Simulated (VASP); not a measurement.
# Mo (Cmme) in VASP: further runs

Mo is run at these levels: PBEsol; tasks: single point.

All numbers are computed with VASP 6.6.1; they aren't measurements. Logs are shortened: lines on timing, memory, paths and dates and some standing lists are left out, and cuts for length are marked.

**1. The cell of the first run**

It takes space group Cmme (No. 67, orthorhombic). The conventional cell has a = 3.142 Å, b = 4.443 Å, c = 8.737 Å, α = 90.00°, β = 90.00°, γ = 90.00°. Within 3.4 Å of Mo (site symmetry mm2) lie 14 Mo at 2.60 to 3.14 Å. Within 3.6 Å of Mo (site symmetry mm2) lie 14 Mo at 2.72 to 3.14 Å.

**2. Single point, PBEsol (the distance across one plane changed)**

Contents of INCAR:

```
SYSTEM = Mo
PREC = Accurate
ENCUT = 520
EDIFF = 1E-7
ISMEAR = 0
SIGMA = 0.15
LREAL = .FALSE.
LASPH = .TRUE.
NELM = 60
ALGO = Fast
ISIF = 2
LWAVE = .FALSE.
LCHARG = .TRUE.
GGA = PS
LELF = .TRUE.
LVHAR = .TRUE.
NBANDS = 36
```

Contents of KPOINTS:

```
regular mesh
0
G
  18 18 6
  0 0 0
```

Contents of POSCAR:

```
Mo
1.0
   -1.5710000000      1.5710000000     -1.5710000000
   -1.5710000000     -1.5710000000      1.5710000000
    0.0000000000      6.1779339828      6.1779339828
Mo
4
Direct
    0.0000000000      0.0000000000      0.8900224598
    0.5000000000      0.5000000000      0.1271460657
    0.0000000000      0.0000000000      0.3814381971
    0.5000000000      0.5000000000      0.6357303284
```

Potentials or basis: VASP PAW PBE potentials, release 64 (Mo_sv).

The run is started by

```bash
> cat potpaw_PBE.64/Mo_sv/POTCAR > POTCAR
> mpirun -np 1 vasp_std > vasp.out
```

OUTCAR:

```text
SYSTEM = Mo
   PREC = Accurate
   ENCUT = 520
   EDIFF = 1E-7
   ISMEAR = 0
   LREAL = .FALSE.
   LASPH = .TRUE.
   NELM = 60
   ISIF = 2
   GGA = PS

 ion  position               nearest neighbor table
   1  0.000  0.000  0.890-   2 2.60   2 2.60   4 2.72   4 2.72   2 3.04   2 3.04   4 3.14   4 3.14

   2  0.500  0.500  0.127-   1 2.60   1 2.60   3 2.72   3 2.72   1 3.04   1 3.04   3 3.14   3 3.14

   3  0.000  0.000  0.381-   4 2.72   4 2.72   2 2.72   2 2.72   4 3.14   4 3.14   2 3.14   2 3.14

   4  0.500  0.500  0.636-   3 2.72   3 2.72   1 2.72   1 2.72   3 3.14   3 3.14   1 3.14   1 3.14

  LATTYP: Found a base centered orthorhombic cell.
 ALAT       =     3.1420000000
 B/A-ratio  =     1.4142135624
 C/A-ratio  =     2.7806868319

  Lattice vectors:

 A1 = (  -1.5710000000,   1.5710000000,  -1.5710000000)
 A2 = (  -1.5710000000,  -1.5710000000,   1.5710000000)
 A3 = (   0.0000000000,   6.1779339828,   6.1779339828)

Analysis of symmetry for initial positions (statically):
=====================================================================
 Subroutine PRICEL returns:
 Original cell was already a primitive cell.

 Routine SETGRP: Setting up the symmetry group for a
 base centered orthorhombic supercell.

 Subroutine GETGRP returns: Found  8 space group operations
 (whereof  4 operations were pure point group operations)
 out of a pool of  8 trial point group operations.

The static configuration has the point symmetry C_2v.
 The point group associated with its full space group is D_2h.

Analysis of symmetry for dynamics (positions and initial velocities):
=====================================================================
 Subroutine PRICEL returns:
 Original cell was already a primitive cell.

 Routine SETGRP: Setting up the symmetry group for a
 base centered orthorhombic supercell.

 Subroutine GETGRP returns: Found  8 space group operations
 (whereof  4 operations were pure point group operations)
 out of a pool of  8 trial point group operations.

The dynamic configuration has the point symmetry C_2v.
 The point group associated with its full space group is D_2h.

 Subroutine INISYM returns: Found  8 space group operations
 (whereof  4 operations are pure point group operations),
 and found     1 'primitive' translations

----------------------------------------------------------------------------------------

                                     Primitive cell

  volume of cell :      60.9896

  direct lattice vectors                    reciprocal lattice vectors
    -1.571000000  1.571000000 -1.571000000    -0.318268619  0.159134309 -0.159134309
    -1.571000000 -1.571000000  1.571000000    -0.318268619 -0.159134309  0.159134309
     0.000000000  6.177933983  6.177933983     0.000000000  0.080933205  0.080933205

  length of vectors
     2.721051819  2.721051819  8.736918026     0.389797858  0.389797858  0.114456837

  position of ions in fractional coordinates (direct lattice)
     0.000000000  0.000000000  0.890022460
     0.500000000  0.500000000  0.127146066
     0.000000000  0.000000000  0.381438197
     0.500000000  0.500000000  0.635730328

  ion indices of the primitive-cell ions
   primitive index   ion index
                 1           1
                 2           2
                 3           3
                 4           4

----------------------------------------------------------------------------------------

 KPOINTS: regular mesh

Automatic generation of k-mesh.
 Grid dimensions read from file:
 generate k-points for:   18   18    6

 Generating k-lattice:

  Cartesian coordinates                     Fractional coordinates (reciprocal lattice)
    -0.017681590  0.008840795 -0.008840795     0.055555556  0.000000000  0.000000000
    -0.017681590 -0.008840795  0.008840795     0.000000000  0.055555556  0.000000000
     0.000000000  0.013488868  0.013488868     0.000000000  0.000000000  0.166666667

  Length of vectors
     0.021655437  0.021655437  0.019076139

  Shift w.r.t. Gamma in fractional coordinates (k-lattice)
     0.000000000  0.000000000  0.000000000

 Subroutine IBZKPT returns following result:
 ===========================================

 Found    364 irreducible k-points:

 Following reciprocal coordinates:
            Coordinates               Weight
  0.000000  0.000000  0.000000      1.000000
  0.055556  0.000000  0.000000      4.000000
  0.111111  0.000000  0.000000      4.000000
  0.166667  0.000000  0.000000      4.000000
  0.222222  0.000000  0.000000      4.000000
  0.277778  0.000000  0.000000      4.000000
[... 16 lines left out ...]
 -0.277778  0.055556  0.000000      4.000000
 -0.222222  0.055556  0.000000      4.000000
 [... further k-points ...]
   k-points           NKPTS =    364   k-points in BZ     NKDIM =    364   number of bands    NBANDS=     36
   number of dos      NEDOS =    301   number of ions     NIONS =      4
   total plane-waves  NPLWV =  28000
   dimension x,y,z NGX =    20 NGY =   20 NGZ =   70
   dimension x,y,z NGXF=    40 NGYF=   40 NGZF=  140
   ions per type =               4
   NGX,Y,Z   is equivalent  to a cutoff of  12.22, 12.22, 13.32 a.u.
   NGXF,Y,Z  is equivalent  to a cutoff of  24.44, 24.44, 26.64 a.u.
 SYSTEM =  Mo
   PREC   = accura    normal or accurate (medium, high low for compatibility)
   ISTART =      0    job   : 0-new  1-cont  2-samecut
   ICHARG =      2    charge: 1-file 2-atom 10-const
   ISPIN  =      1    spin polarized calculation?
   LNONCOLLINEAR =      F non collinear calculations
   LSORBIT =      F    spin-orbit coupling
   LASPH  =      T    aspherical Exc in radial PAW
   ENCUT  =  520.0 eV  38.22 Ry    6.18 a.u.   5.06  5.06 16.24*2*pi/ulx,y,z
   NELM   =     60;   NELMIN=  2; NELMDL= -5     # of ELM steps
   EDIFF  = 0.1E-06   stopping-criterion for ELM
   LREAL  =      F    real-space projection
   EDIFFG = 0.1E-05   stopping-criterion for IOM
   NSW    =      0    number of steps for IOM
   IBRION =     -1    ionic relax: 0-MD 1-quasi-New 2-CG
   NFREE  =      0    steps in history (QN), initial steepest desc. (CG)
   ISIF   =      2    stress and relaxation
   ISYM   =      2    0-nonsym 1-usesym 2-fastsym
   POTIM  = 0.5000    time-step for ionic-motion
   TEBEG  =    0.0;   TEEND  =   0.0 temperature during run
   PSTRESS=    0.0 pullay stress
   NELECT =      56.0000    total number of electrons
   NUPDOWN=      -1.0000    fix difference up-down
   EMIN   =  10.00;   EMAX   =-10.00  energy-range for DOS
   EFERMI =   0.00;   METHOD = LEGACY
   ISMEAR =     0;   SIGMA  =   0.15  broadening in eV -4-tet -1-fermi 0-gaus
   EFERMI_NEDOS =   21; number of points for ismear=-14 and -15
   IALGO  =     68    algorithm
   IMIX   =      4    mixing-type and parameters
     AMIX     =   0.40;   BMIX     =  1.00
     AMIX_MAG =   1.60;   BMIX_MAG =  1.00
  volume/ion in A,a.u.               =      15.25       102.89
  Fermi-wavevector in a.u.,A,eV,Ry     =   1.591179  3.006892 34.447907  2.531850
  Thomas-Fermi vector in A             =   2.689759
   LORBIT       =      0    0 simple, 1 ext, 2 COOP (PROOUT), +10 PAW based schemes
   GGA     = PS    functional components
   LHFCALC =     F    Hartree Fock is set to
   AEXX    =    0.0000 exact exchange contribution
   IVDW    =     0    specifies the selected vdW correction
   LEPSILON=     F    determine dielectric tensor
   LRPA    =     F    only Hartree local field effects (RPA)
 non-spin polarized calculation
 RMM-DIIS sequential band-by-band and
 Gauss-broadening in eV      SIGMA  =   0.15
  energy-cutoff  :      520.00
  volume of cell :       60.99
 maximum number of plane-waves:      1668
   NGX = 11   NGY = 11   NGZ = 33

 number of electron      55.9999991 magnetization

 Free energy of the ion-electron system (eV)
  ---------------------------------------------------
  ext. energy  EPLUGINS =         0.00000000
  ---------------------------------------------------
  free energy    TOTEN  =       -47.04535549 eV

  energy without entropy =      -47.01907924  energy(sigma->0) =      -47.03221736

 E-fermi :  12.8783     XC(G=0): -13.6668

 val. band max:       12.8742696461   @ k =   0.1667  -0.0000   0.5000
 cond. band min:      12.8791287712   @ k =  -0.2222   0.1111   0.5000
 fundamental gap:      0.0048591251
 Fermi energy:        12.8783255395

 k-point     1 :       0.0000    0.0000    0.0000
  band No.  band energies     occupation
      1     -48.3328      2.00000
      2     -48.1954      2.00000
      3     -48.1590      2.00000
      4     -48.0031      2.00000
      5     -23.1136      2.00000
      6     -22.4052      2.00000
[... 28 lines left out ...]
     35      14.6348      0.00000
     36      14.8210      0.00000

 k-point     2 :       0.0556    0.0000    0.0000
  band No.  band energies     occupation
      1     -48.3263      2.00000
      2     -48.1910      2.00000
      3     -48.1552      2.00000
      4     -48.0014      2.00000
      5     -23.0991      2.00000
      6     -22.4169      2.00000
[... 28 lines left out ...]
     35      14.6521      0.00000
     36      14.7008      0.00000

 k-point     3 :       0.1111    0.0000    0.0000
  band No.  band energies     occupation
      1     -48.3074      2.00000
      2     -48.1781      2.00000
      3     -48.1440      2.00000
      4     -47.9967      2.00000
      5     -23.0564      2.00000
      6     -22.4539      2.00000
[... 28 lines left out ...]
     35      14.6233      0.00000
     36      14.8081      0.00000
[... 742 lines left out ...]
 k-point    23 :      -0.2778    0.0556    0.0000
  band No.  band energies     occupation
      1     -48.2090      2.00000
      2     -48.1087      2.00000
      3     -48.0831      2.00000
      4     -47.9663      2.00000
      5     -22.8555      2.00000
      6     -22.6736      2.00000
[... 28 lines left out ...]
     35      15.3062      0.00000
     36      15.3150      0.00000

 k-point    24 :      -0.2222    0.0556    0.0000
  band No.  band energies     occupation
      1     -48.2498      2.00000
      2     -48.1350      2.00000
      3     -48.1050      2.00000
      4     -47.9729      2.00000
      5     -22.9421      2.00000
      6     -22.5475      2.00000
[... 28 lines left out ...]
     35      14.8470      0.00000
     36      15.0165      0.00000

 [... further k-points ...]
[... 5 lines left out ...]
  --------------------------------------------------------------------------------------
  -------------------------------------------------------------------------------------
  Total        0.2055271      1.4059333      1.4059333     -0.0000000      0.6975666      0.0000000
  in kB        5.3991336     36.9334334     36.9334334     -0.0000000     18.3248587      0.0000000
  external PRESSURE =      26.4220002 kB  Pullay stress =       0.0000000 kB

 VOLUME and BASIS-vectors are now :
 -----------------------------------------------------------------------------
  energy-cutoff  :      520.00
  volume of cell :       60.99
      direct lattice vectors                 reciprocal lattice vectors
    -1.571000000  1.571000000 -1.571000000    -0.318268619  0.159134309 -0.159134309
    -1.571000000 -1.571000000  1.571000000    -0.318268619 -0.159134309  0.159134309
     0.000000000  6.177933983  6.177933983     0.000000000  0.080933205  0.080933205

 POSITION                                       TOTAL-FORCE (eV/Angst)
 -----------------------------------------------------------------------------------
      0.00000      5.49850      5.49850         0.000000     -0.851642     -0.851642
     -1.57100      0.78550      0.78550        -0.000000      0.851642      0.851642
      0.00000      2.35650      2.35650         0.000000      0.033413      0.033413
     -1.57100      3.92750      3.92750         0.000000     -0.033413     -0.033413
 -----------------------------------------------------------------------------------
    total drift:                               -0.000000      0.000003      0.000003

  FREE ENERGIE OF THE ION-ELECTRON SYSTEM (eV)
  ---------------------------------------------------
  free  energy   TOTEN  =       -47.0453554863 eV

  energy  without entropy=      -47.0190792436  energy(sigma->0) =      -47.03221736
```

Wall time 23 min (1 thread of AMD EPYC 7R43 (Zen 3), shared host); peak memory 0.56 GiB.

What came out:

```
Free energy            : -47.0454 eV
Pressure               : 2.6 GPa
Largest force          : 1.204 eV/Å
Band gap on the k mesh : zero (bands 28 and 29 overlap by 2.96 eV)
```

Forces in eV/Å, atoms in the order of the input:
```
Mo   0.000 -0.852 -0.852
Mo   0.000  0.852  0.852
Mo   0.000  0.033  0.033
Mo   0.000 -0.033 -0.033
```

Caveat: the cell differs from its parent crystal (the distance across one plane changed); the PAW data sets were made with another functional, which shifts forces and pressure a little.

**3. Single point, PBEsol (the distance across one plane changed)**

Contents of INCAR:

```
SYSTEM = Mo
PREC     = Accurate       ! precision mode
ENCUT    = 520            ! plane-wave cutoff, eV
EDIFF    = 1E-6           ! SCF threshold, eV
ISMEAR   = 0              ! smearing method
SIGMA    = 0.15           ! smearing width, eV
LREAL    = .False.        ! projectors in reciprocal space
LASPH    = .True.         ! aspherical terms in the spheres
NELM     = 100            ! most SCF steps
ALGO     = Fast           ! electronic algorithm
ISIF     = 2              ! what is computed and relaxed
LWAVE    = .False.        ! write WAVECAR
LCHARG   = .False.        ! write CHGCAR
GGA      = PS             ! functional
NBANDS   = 36             ! bands
```

Contents of KPOINTS:

```
Automatic mesh
0
Gamma
  18 18 6
  0 0 0
```

Contents of POSCAR:

```
Mo
1.0
   -1.5710000000      1.5710000000     -1.5710000000
   -1.5710000000     -1.5710000000      1.5710000000
    0.0000000000      6.4607766953      6.4607766953
Mo
4
Direct
    0.0000000000      0.0000000000      0.8510586667
    0.5000000000      0.5000000000      0.1215798095
    0.0000000000      0.0000000000      0.3647394286
    0.5000000000      0.5000000000      0.6078990476
```

Potentials or basis: VASP PAW PBE potentials, release 64 (Mo_sv).

The run is started by

```bash
> cat potpaw_PBE.64/Mo_sv/POTCAR > POTCAR
> mpirun -np 1 vasp_std > vasp.out
```

OUTCAR:

```text
SYSTEM = Mo
   PREC = Accurate
   ENCUT = 520
   EDIFF = 1E-6
   ISMEAR = 0
   LREAL = .False.
   LASPH = .True.
   NELM = 100
   ISIF = 2
   GGA = PS

 ion  position               nearest neighbor table
   1  0.000  0.000  0.851-   4 2.72   4 2.72   2 2.93   2 2.93   4 3.14   4 3.14   2 3.32   2 3.32

   2  0.500  0.500  0.122-   3 2.72   3 2.72   1 2.93   1 2.93   3 3.14   3 3.14   1 3.32   1 3.32

   3  0.000  0.000  0.365-   4 2.72   4 2.72   2 2.72   2 2.72   4 3.14   4 3.14   2 3.14   2 3.14

   4  0.500  0.500  0.608-   3 2.72   3 2.72   1 2.72   1 2.72   3 3.14   3 3.14   1 3.14   1 3.14
[... 1142 lines left out ...]
  --------------------------------------------------------------------------------------
  -------------------------------------------------------------------------------------
  Total       -2.5114935     -3.7584895     -3.7584895     -0.0000000     -0.9883883      0.0000000
  in kB      -63.0878244    -94.4119195    -94.4119195     -0.0000000    -24.8279636      0.0000000
  external PRESSURE =     -83.9705545 kB  Pullay stress =       0.0000000 kB

 VOLUME and BASIS-vectors are now :
 -----------------------------------------------------------------------------
  energy-cutoff  :      520.00
  volume of cell :       63.78
      direct lattice vectors                 reciprocal lattice vectors
    -1.571000000  1.571000000 -1.571000000    -0.318268619  0.159134309 -0.159134309
    -1.571000000 -1.571000000  1.571000000    -0.318268619 -0.159134309  0.159134309
     0.000000000  6.460776695  6.460776695     0.000000000  0.077390076  0.077390076

 POSITION                                       TOTAL-FORCE (eV/Angst)
 -----------------------------------------------------------------------------------
      0.00000      5.49850      5.49850         0.000000      0.767379      0.767379
     -1.57100      0.78550      0.78550        -0.000000     -0.767379     -0.767379
      0.00000      2.35650      2.35650         0.000000     -0.048721     -0.048721
     -1.57100      3.92750      3.92750        -0.000000      0.048721      0.048721
 -----------------------------------------------------------------------------------
    total drift:                               -0.000000     -0.000051     -0.000051

  FREE ENERGIE OF THE ION-ELECTRON SYSTEM (eV)
  ---------------------------------------------------
  free  energy   TOTEN  =       -46.9149843092 eV

  energy  without entropy=      -46.8840163281  energy(sigma->0) =      -46.89950032
```

OSZICAR:

```text
N       E                     dE             d eps       ncg     rms          rms(c)
DAV:   1     0.686271194835E+03    0.68627E+03   -0.35484E+04 26208   0.164E+03
DAV:   2    -0.261929799484E+02   -0.71246E+03   -0.69781E+03 28324   0.525E+02
DAV:   3    -0.496947029762E+02   -0.23502E+02   -0.22792E+02 33456   0.895E+01
DAV:   4    -0.500773334643E+02   -0.38263E+00   -0.37991E+00 30732   0.988E+00
DAV:   5    -0.500829524310E+02   -0.56190E-02   -0.56131E-02 30500   0.114E+00    0.308E+01
RMM:   6    -0.473373453794E+02    0.27456E+01   -0.58435E+00 26415   0.144E+01    0.913E+00
RMM:   7    -0.473200292788E+02    0.17316E-01   -0.31295E+00 28910   0.802E+00    0.400E+00
RMM:   8    -0.469224353179E+02    0.39759E+00   -0.65124E-01 30591   0.338E+00    0.208E+00
RMM:   9    -0.469142028207E+02    0.82325E-02   -0.12722E-01 34163   0.177E+00    0.478E-01
RMM:  10    -0.469144822440E+02   -0.27942E-03   -0.31749E-02 34950   0.662E-01    0.735E-02
RMM:  11    -0.469149141976E+02   -0.43195E-03   -0.53801E-03 37917   0.261E-01    0.501E-02
RMM:  12    -0.469149651220E+02   -0.50924E-04   -0.70205E-04 36584   0.846E-02    0.117E-02
RMM:  13    -0.469149815496E+02   -0.16428E-04   -0.16514E-04 36982   0.394E-02    0.830E-03
RMM:  14    -0.469149833940E+02   -0.18444E-05   -0.36383E-05 29644   0.176E-02    0.271E-03
RMM:  15    -0.469149843558E+02   -0.96178E-06   -0.10787E-05 24195   0.116E-02    0.259E-03
RMM:  16    -0.469149843092E+02    0.46609E-07   -0.36474E-06 21712   0.548E-03
   1 F= -.46914984E+02 E0= -.46899500E+02  d E =-.309680E-01
```

It took 21 min on 1 thread of AMD EPYC 7R43 (Zen 3), shared host; peak memory 0.58 GiB.

What came out:

* Free energy: -46.9150 eV
* Pressure: -8.4 GPa
* Largest force: 1.085 eV/Å
* Band gap on the k mesh: zero (bands 28 and 29 overlap by 2.55 eV)

Forces in eV/Å, atoms in the order of the input:
```
Mo   0.000  0.767  0.767
Mo   0.000 -0.767 -0.767
Mo   0.000 -0.049 -0.049
Mo   0.000  0.049  0.049
```

Stress tensor (GPa, compression positive):
```
-6.31  0.00  0.00
 0.00 -9.44 -2.48
 0.00 -2.48 -9.44
```

Levels at points of the mesh, in eV from the Fermi level:
```
           k point  band 25  band 26  band 27  band 28  band 29  band 30  band 31  band 32
(0.00, 0.00, 0.00)    -1.48    -1.45    -1.39    -1.15     0.85     1.11     1.18     1.34
(0.50, 0.00, 0.00)    -1.67    -1.67     1.35     1.35     1.58     1.58     1.68     1.68
(0.50, 0.50, 0.00)    -0.99    -0.39     0.23     0.39     1.44     1.69     1.97     3.68
(0.00, 0.00, 0.50)    -1.70    -1.44    -0.79    -0.38    -0.24     0.01     1.18     1.26
(0.50, 0.00, 0.50)    -0.32    -0.32    -0.17    -0.17     1.54     1.54     1.59     1.59
(0.50, 0.50, 0.50)    -1.18    -0.81     0.38     0.84     1.59     2.21     2.22     2.33
```

Caveat: the cell differs from its parent crystal (the distance across one plane changed); the cell stands under tension; the PAW data sets were made with another functional, which shifts forces and pressure a little.
